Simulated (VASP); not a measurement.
# MnAs (Fm-3m) in VASP: a series of runs

Runs on MnAs. Level: PBE. Tasks: single point, relaxation of cell and atoms.

Program: VASP 6.6.1. These are calculated values, not measurements. Logs are shortened: lines on timing, memory, paths and dates and some standing lists are left out, and cuts for length are marked.

### Step 1. The cell of the first run

Symmetry: Fm-3m, No. 225, cubic system. The conventional cell has a = 5.166 Å, b = 5.166 Å, c = 5.166 Å, α = 90.00°, β = 90.00°, γ = 90.00°. Mn (site symmetry m-3m) has 6 As at 2.58 Å within 3.4 Å. Within 3.4 Å of As (site symmetry m-3m) lie 6 Mn at 2.58 Å.

### Step 2. Single point, PBE, collinear spin, ferromagnetic start

Input file INCAR:

```
  PREC = Accurate
  ENCUT = 520
  EDIFF = 1E-7
  ISMEAR = 0
  SIGMA = 0.1
  LREAL = F
  LASPH = T
  NELM = 150
  ALGO = Normal
  ISIF = 2
  LWAVE = F
  LCHARG = F
  ISPIN = 2
  MAGMOM = 3.92 0
  LORBIT = 11
  LMAXMIX = 4
  GGA = PE
  NBANDS = 20
```

Input file KPOINTS:

```
Automatic mesh
0
Gamma
  14 14 14
```

Input file POSCAR:

```
MnAs
1.0
    0.0000000000      2.5831337671      2.5831337671
    2.5831337671      0.0000000000      2.5831337671
    2.5831337671      2.5831337671      0.0000000000
Mn As
1 1
Direct
    0.0000000000      0.0000000000      0.0000000000
    0.5000000000      0.5000000000      0.5000000000
```

Potentials or basis: VASP PAW PBE potentials, release 64 (Mn_pv, As).

On the command line:

```console
> cat potpaw_PBE.64/Mn_pv/POTCAR potpaw_PBE.64/As/POTCAR > POTCAR
> mpirun -np 1 vasp_std > vasp.out
```

OUTCAR:

```text
PREC = Accurate
   ENCUT = 520
   EDIFF = 1E-7
   ISMEAR = 0
   LREAL = F
   LASPH = T
   NELM = 150
   ISIF = 2
   ISPIN = 2
   LORBIT = 11
   GGA = PE

 ion  position               nearest neighbor table
   1  0.000  0.000  0.000-   2 2.58   2 2.58   2 2.58   2 2.58   2 2.58   2 2.58
   2  0.500  0.500  0.500-   1 2.58   1 2.58   1 2.58   1 2.58   1 2.58   1 2.58

  LATTYP: Found a face centered cubic cell.
 ALAT       =     5.1662675342

  Lattice vectors:

 A1 = (   0.0000000000,   2.5831337671,   2.5831337671)
 A2 = (   2.5831337671,   0.0000000000,   2.5831337671)
 A3 = (   2.5831337671,   2.5831337671,   0.0000000000)

Analysis of symmetry for initial positions (statically):
=====================================================================
 Subroutine PRICEL returns:
 Original cell was already a primitive cell.

 Routine SETGRP: Setting up the symmetry group for a
 face centered cubic supercell.

 Subroutine GETGRP returns: Found 48 space group operations
 (whereof 48 operations were pure point group operations)
 out of a pool of 48 trial point group operations.

The static configuration has the point symmetry O_h .

Analysis of symmetry for dynamics (positions and initial velocities):
=====================================================================
 Subroutine PRICEL returns:
 Original cell was already a primitive cell.

 Routine SETGRP: Setting up the symmetry group for a
 face centered cubic supercell.

 Subroutine GETGRP returns: Found 48 space group operations
 (whereof 48 operations were pure point group operations)
 out of a pool of 48 trial point group operations.

The dynamic configuration has the point symmetry O_h .

Analysis of structural, dynamic, and magnetic symmetry:
=====================================================================
 Subroutine PRICEL returns:
 Original cell was already a primitive cell.

 Routine SETGRP: Setting up the symmetry group for a
 face centered cubic supercell.

 Subroutine GETGRP returns: Found 48 space group operations
 (whereof 48 operations were pure point group operations)
 out of a pool of 48 trial point group operations.

The overall configuration has the point symmetry O_h .

 Subroutine INISYM returns: Found 48 space group operations
 (whereof 48 operations are pure point group operations),
 and found     1 'primitive' translations

----------------------------------------------------------------------------------------

                                     Primitive cell

[... 112 lines left out ...]
  Fermi-wavevector in a.u.,A,eV,Ry     =   1.318283  2.491194 23.645171  1.737871
  Thomas-Fermi vector in A             =   2.448264
   LORBIT       =     11    0 simple, 1 ext, 2 COOP (PROOUT), +10 PAW based schemes
   GGA     = PE    functional components
   LHFCALC =     F    Hartree Fock is set to
   AEXX    =    0.0000 exact exchange contribution
   IVDW    =     0    specifies the selected vdW correction
   LEPSILON=     F    determine dielectric tensor
   LRPA    =     F    only Hartree local field effects (RPA)
 spin polarized calculation
 Gauss-broadening in eV      SIGMA  =   0.10
  energy-cutoff  :      520.00
  volume of cell :       34.47
 maximum number of plane-waves:       944
   NGX = 13   NGY = 13   NGZ = 13

 number of electron      17.9999996 magnetization       3.6865146

 Free energy of the ion-electron system (eV)
  ---------------------------------------------------
  ext. energy  EPLUGINS =         0.00000000
  ---------------------------------------------------
  free energy    TOTEN  =       -13.84587307 eV

  energy without entropy =      -13.84062825  energy(sigma->0) =      -13.84325066

 E-fermi :   6.7481     XC(G=0): -11.1123

 val. band max:        6.7383493020   @ k =   0.2857   0.2143   0.0000
 cond. band min:       6.7591705504   @ k =   0.0000   0.0000   0.0000
 fundamental gap:      0.0208212484
 Fermi energy:         6.7480992424

 spin component 1

 k-point     1 :       0.0000    0.0000    0.0000
  band No.  band energies     occupation
      1     -43.5180      1.00000
      2     -43.5180      1.00000
      3     -43.5180      1.00000
      4      -6.3711      1.00000
      5       3.6175      1.00000
      6       3.6175      1.00000
[... 541 lines left out ...]
     19      20.2176      0.00000
     20      23.2750      0.00000

 [... further k-points ...]

 spin component 2

 k-point     1 :       0.0000    0.0000    0.0000
  band No.  band energies     occupation
      1     -39.6899      1.00000
      2     -39.6899      1.00000
      3     -39.6899      1.00000
      4      -6.3027      1.00000
      5       6.7592      0.43779
      6       6.7592      0.43772
[... 541 lines left out ...]
     19      20.8643      0.00000
     20      23.6768      0.00000

 [... further k-points ...]

------------------------ aborting loop because EDIFF is reached ----------------------------------------

  FORCE on cell =-STRESS in cart. coord.  units (eV):
  Direction    XX          YY          ZZ          XY          YZ          ZX
  --------------------------------------------------------------------------------------
  -------------------------------------------------------------------------------------
  Total        0.0435448      0.0435448      0.0435448     -0.0000000      0.0000000      0.0000000
  in kB        2.0238396      2.0238396      2.0238396     -0.0000000      0.0000000      0.0000000
  external PRESSURE =       2.0238396 kB  Pullay stress =       0.0000000 kB

 VOLUME and BASIS-vectors are now :
 -----------------------------------------------------------------------------
  energy-cutoff  :      520.00
  volume of cell :       34.47
      direct lattice vectors                 reciprocal lattice vectors
     0.000000000  2.583133767  2.583133767    -0.193563340  0.193563340  0.193563340
     2.583133767  0.000000000  2.583133767     0.193563340 -0.193563340  0.193563340
     2.583133767  2.583133767  0.000000000     0.193563340  0.193563340 -0.193563340

 POSITION                                       TOTAL-FORCE (eV/Angst)
 -----------------------------------------------------------------------------------
      0.00000      0.00000      0.00000         0.000000      0.000000     -0.000000
      2.58313      2.58313      2.58313        -0.000000      0.000000      0.000000
 -----------------------------------------------------------------------------------
    total drift:                               -0.000000      0.000000      0.000000

  FREE ENERGIE OF THE ION-ELECTRON SYSTEM (eV)
  ---------------------------------------------------
  free  energy   TOTEN  =       -13.8458730743 eV

  energy  without entropy=      -13.8406282492  energy(sigma->0) =      -13.84325066

 total charge

# of ion       s       p       d       tot
------------------------------------------
    1        0.284   6.212   5.005  11.501
    2        1.232   1.535   0.043   2.809
--------------------------------------------------
tot          1.516   7.747   5.048  14.310

 magnetization (x)

# of ion       s       p       d       tot
------------------------------------------
    1        0.070   0.033   3.534   3.637
    2        0.016  -0.124   0.013  -0.094
--------------------------------------------------
tot          0.087  -0.091   3.548   3.543
```

OSZICAR:

```text
N       E                     dE             d eps       ncg     rms          rms(c)
DAV:   1     0.139176650773E+03    0.13918E+03   -0.95161E+03  8320   0.922E+02
DAV:   2    -0.928713139321E+01   -0.14846E+03   -0.14002E+03  8568   0.272E+02
DAV:   3    -0.152631554320E+02   -0.59760E+01   -0.59004E+01  9644   0.591E+01
DAV:   4    -0.153213806697E+02   -0.58225E-01   -0.58202E-01  9260   0.586E+00
DAV:   5    -0.153221033453E+02   -0.72268E-03   -0.72266E-03  9428   0.654E-01    0.117E+01
DAV:   6    -0.154157484553E+02   -0.93645E-01   -0.85814E+00  9096   0.395E+01    0.157E+01
DAV:   7    -0.138227395468E+02    0.15930E+01   -0.43582E+00  8984   0.270E+01    0.495E+00
DAV:   8    -0.138450097196E+02   -0.22270E-01   -0.11991E-01  9096   0.312E+00    0.244E+00
DAV:   9    -0.138358091335E+02    0.92006E-02   -0.69567E-02  8972   0.281E+00    0.156E+00
DAV:  10    -0.138421816375E+02   -0.63725E-02   -0.10651E-02  9068   0.802E-01    0.994E-01
DAV:  11    -0.138457186672E+02   -0.35370E-02   -0.49844E-03  9008   0.803E-01    0.235E-01
DAV:  12    -0.138458354180E+02   -0.11675E-03   -0.11759E-03  9556   0.348E-01    0.596E-02
DAV:  13    -0.138458663261E+02   -0.30908E-04   -0.12706E-04  9076   0.659E-02    0.609E-02
DAV:  14    -0.138458722268E+02   -0.59007E-05   -0.40851E-05  9004   0.746E-02    0.993E-03
DAV:  15    -0.138458730853E+02   -0.85859E-06   -0.32561E-06  8996   0.106E-02    0.313E-03
DAV:  16    -0.138458730743E+02    0.11015E-07   -0.13998E-07  7844   0.288E-03
   1 F= -.13845873E+02 E0= -.13843251E+02  d E =-.524483E-02  mag=     3.6865
```

It took 77 s on 1 thread of AMD EPYC 9R45 (Zen 5), shared host; peak memory 0.22 GiB.

Results:

```
Free energy                                           : -13.8459 eV
Pressure                                              : 0.2 GPa
Net moment                                            : 3.69 μB per cell
Site moments                                          : Mn +3.64; As -0.09 μB
Valence electrons inside the program's atomic spheres : Mn 11.50; As 2.81
```

Levels at points of the mesh, in eV from the Fermi level:
Spin up:
| k point | band 7 | band 8 | band 9 | band 10 | band 11 | band 12 | band 13 | band 14 | band 15 | band 16 |
| --- | --- | --- | --- | --- | --- | --- | --- | --- | --- | --- |
| (0.00, 0.00, 0.00) | -3.13 | -2.84 | -2.84 | 0.91 | 0.91 | 0.91 | 4.90 | 9.58 | 9.58 | 9.58 |
| (0.50, 0.00, 0.00) | -4.12 | -2.55 | -2.55 | -2.05 | 2.90 | 2.90 | 4.08 | 5.98 | 5.98 | 10.70 |
| (0.50, 0.50, 0.00) | -2.57 | -2.41 | -2.41 | -1.79 | -1.79 | -1.43 | 1.72 | 5.88 | 14.28 | 14.44 |
Spin down:
| k point | band 4 | band 5 | band 6 | band 7 | band 8 | band 9 | band 10 | band 11 |
| --- | --- | --- | --- | --- | --- | --- | --- | --- |
| (0.00, 0.00, 0.00) | -13.05 | 0.01 | 0.01 | 0.09 | 0.09 | 0.09 | 0.86 | 0.86 |
| (0.50, 0.00, 0.00) | -10.96 | -6.12 | -2.45 | -2.45 | 1.03 | 1.03 | 1.38 | 4.31 |
| (0.50, 0.50, 0.00) | -10.69 | -5.08 | -1.70 | -1.70 | -1.09 | 0.43 | 1.33 | 1.33 |

Caveat: a cell with one magnetic atom can't hold antiferromagnetic order, which such compounds often take.

### Step 3. Relaxation of cell and atoms, PBE, collinear spin, ferromagnetic start

This run uses another cell than the first one, of 17.19 Å³/atom, 0.997 times its volume.

Input file INCAR:

```
  PREC = Accurate
  ENCUT = 600
  EDIFF = 1E-6
  ISMEAR = 0
  SIGMA = 0.1
  LREAL = F
  LASPH = T
  NELM = 150
  ALGO = Normal
  ISIF = 3
  LWAVE = F
  LCHARG = F
  ISPIN = 2
  MAGMOM = 3.92 0
  LORBIT = 11
  LMAXMIX = 4
  GGA = PE
  IBRION = 2
  NSW = 80
  EDIFFG = -0.01
```

KPOINTS is that of step 2.

Input file POSCAR:

```
MnAs
1.0
    0.0000000000      2.5808211775      2.5808211775
    2.5808211775      0.0000000000      2.5808211775
    2.5808211775      2.5808211775      0.0000000000
Mn As
1 1
Direct
    0.0000000000      0.0000000000      0.0000000000
    0.5000000000      0.5000000000      0.5000000000
```

Potentials or basis: VASP PAW PBE potentials, release 64 (Mn_pv, As).

On the command line:

```console
> cat potpaw_PBE.64/Mn_pv/POTCAR potpaw_PBE.64/As/POTCAR > POTCAR
> mpirun -np 1 vasp_std > vasp.out
```

Run time: 2.3 min. Hardware: 1 thread of AMD EPYC 9R45 (Zen 5), shared host; peak memory 0.24 GiB.

The run converged. Its results:

```yaml
Free_energy: -13.8458 eV
Relaxed_volume: 17.27 Å³/atom
Relaxed_cell: a = 3.656 Å, b = 3.656 Å, c = 3.656 Å, α = 60.00°, β = 60.00°, γ = 60.00°
Space_group_after_relaxing_to_0.05_Å: Fm-3m (No. 225)
Energy_gained_by_relaxing: 0.1 meV/atom
Ionic_steps: 3
Pressure_after_relaxing: 0.0 GPa
Net_moment: 3.69 μB per cell
Site_moments: Mn +3.64; As -0.10 μB
Valence_electrons_inside_the_program's_atomic_spheres: Mn 11.50; As 2.81
```

The path:
```
step  energy change (eV)  largest force (eV/Å)  pressure (GPa)  volume (Å³)
   1              0.0000                0.0000            0.40        34.38
   2             -0.0002                0.0000           -0.12        34.59
   3             -0.0002                0.0000            0.04        34.55
```

Final structure:
```
Mn As
1.0
     0.00000    2.58498    2.58498
     2.58498    0.00000    2.58498
     2.58498    2.58498    0.00000
Mn As
1 1
Cartesian
  0.0000 0.0000 0.0000
  2.5850 2.5850 2.5850
```

Levels at points of the mesh, in eV from the Fermi level:
Spin up:
| k point | band 7 | band 8 | band 9 | band 10 | band 11 | band 12 | band 13 | band 14 | band 15 |
| --- | --- | --- | --- | --- | --- | --- | --- | --- | --- |
| (0.00, 0.00, 0.00) | -3.13 | -2.84 | -2.84 | 0.91 | 0.91 | 0.91 | 4.87 | 9.57 | 9.57 |
| (0.50, 0.00, 0.00) | -4.11 | -2.55 | -2.55 | -2.05 | 2.89 | 2.89 | 4.07 | 5.98 | 5.98 |
| (0.50, 0.50, 0.00) | -2.57 | -2.42 | -2.42 | -1.79 | -1.79 | -1.44 | 1.71 | 5.88 | 14.25 |
Spin down:
| k point | band 5 | band 6 | band 7 | band 8 | band 9 | band 10 |
| --- | --- | --- | --- | --- | --- | --- |
| (0.00, 0.00, 0.00) | 0.02 | 0.02 | 0.10 | 0.10 | 0.10 | 0.86 |
| (0.50, 0.00, 0.00) | -6.11 | -2.44 | -2.44 | 1.03 | 1.03 | 1.38 |
| (0.50, 0.50, 0.00) | -5.07 | -1.70 | -1.70 | -1.08 | 0.43 | 1.33 |

Caveat: a cell with one magnetic atom can't hold antiferromagnetic order, which such compounds often take. Zero-point motion and thermal expansion aren't in these numbers.
